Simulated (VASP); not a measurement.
Wanted: the native input for a VASP 6.6.1 run.

| Item | Value |
| --- | --- |
| Task | single point |
| Functional | PBE |
| Potentials or basis | VASP PAW PBE potentials, release 64 (Li_sv, Bi_d, I, O) |
| Cutoff | 520 eV |
| k mesh | 10 × 10 × 4 |
| Occupations | gaussian, width 0.1 eV |
| Spin | no spin polarisation |
| Dipole correction | no |
| Further INCAR settings | ALGO = Normal; EDIFF = 1e-06; NBANDS = 38 |

The structure of LiBi2I2O2 lies in POSCAR:

```
LiBi2I2O2
1.0
    4.2370529848      0.0000000000      0.0000000000
    0.0000000000      4.2370529848      0.0000000000
    0.0000000000      0.0000000000     10.0222267533
Li Bi I O
1 2 2 2
Direct
    0.0000000000      0.0000000000      0.5000000000
    0.5000000000      0.0000000000      0.8916445420
    0.0000000000      0.5000000000      0.1083554580
    0.0000000000      0.5000000000      0.6776067988
    0.5000000000      0.0000000000      0.3223932012
    0.5000000000      0.5000000000      0.0000000000
    0.0000000000      0.0000000000      0.0000000000
```

One way to write it, as run:

INCAR

```
PREC = Accurate
ENCUT = 520
EDIFF = 1E-6
ISMEAR = 0
SIGMA = 0.1
LREAL = F
LASPH = T
NELM = 60
ALGO = Normal
ISIF = 2
LWAVE = F
LCHARG = F
GGA = PE
NBANDS = 38
```

KPOINTS

```
regular mesh
0
Gamma
  10 10 4
```

Potentials or basis: VASP PAW PBE potentials, release 64 (Li_sv, Bi_d, I, O).

Command:

```sh
$ cat potpaw_PBE.64/Li_sv/POTCAR potpaw_PBE.64/Bi_d/POTCAR potpaw_PBE.64/I/POTCAR potpaw_PBE.64/O/POTCAR > POTCAR
$ mpirun -np 1 vasp_std > vasp.out
```

Results of the run:

- Largest force: 0.032 eV/Å
- Band gap on the k mesh: zero (an odd number of electrons rules out a gap without spin polarisation)

Caveat: spin-orbit coupling is left out, which moves the levels of the heavy elements; an odd number of electrons without spin polarisation forces a metal; a magnetic or distorted state may lie lower.

Wall time 11 min on 1 thread of Intel Xeon 8259CL, on a shared host, peak memory 0.53 GiB.
